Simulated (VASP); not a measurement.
ZnSe: single point with PBEsol

The system is ZnSe.

```xyz
2
Lattice="0.0465 2.8498 2.8498 2.8498 0.0465 2.8498 2.8498 2.8498 0.0465" Properties=species:S:1:pos:R:3 pbc="T T T"
Zn    0.0079    0.0079    0.0079
Se    1.4286    1.4286    1.4286
```

This cell differs from its parent crystal: strained cell.

```yaml
Program: VASP 6.6.1
Task: single point
Functional: PBEsol
Potentials_or_basis: VASP PAW PBE potentials, release 64 (Zn, Se)
Cutoff: 500 eV
k_mesh: 9 × 9 × 9
Occupations: gaussian, width 0.02 eV
Spin: no spin polarisation
Dipole_correction: no
Further_INCAR_settings: ALGO = Normal; EDIFF = 1e-06; NBANDS = 16
```

```yaml
Pressure: -0.4 GPa
Band_gap_on_the_k_mesh: 1.14 eV
```

Stress tensor (GPa, compression positive):
```
-0.41 -0.65 -0.65
-0.65 -0.41 -0.65
-0.65 -0.65 -0.41
```

Levels at points of the mesh, in eV from the valence-band top:
```tsv
k point	band 7	band 8	band 9	band 10	band 11	band 12
(0.00, 0.00, 0.00)	-0.15	0.00	0.00	1.14	5.50	5.78
```

It took 63 s on 1 thread of Oxide Virtual Turin-like Processor (shared host), peak memory 0.18 GiB.

Caveat: the cell differs from its parent crystal (strained cell); the PAW data sets were made with another functional, which shifts forces and pressure a little.
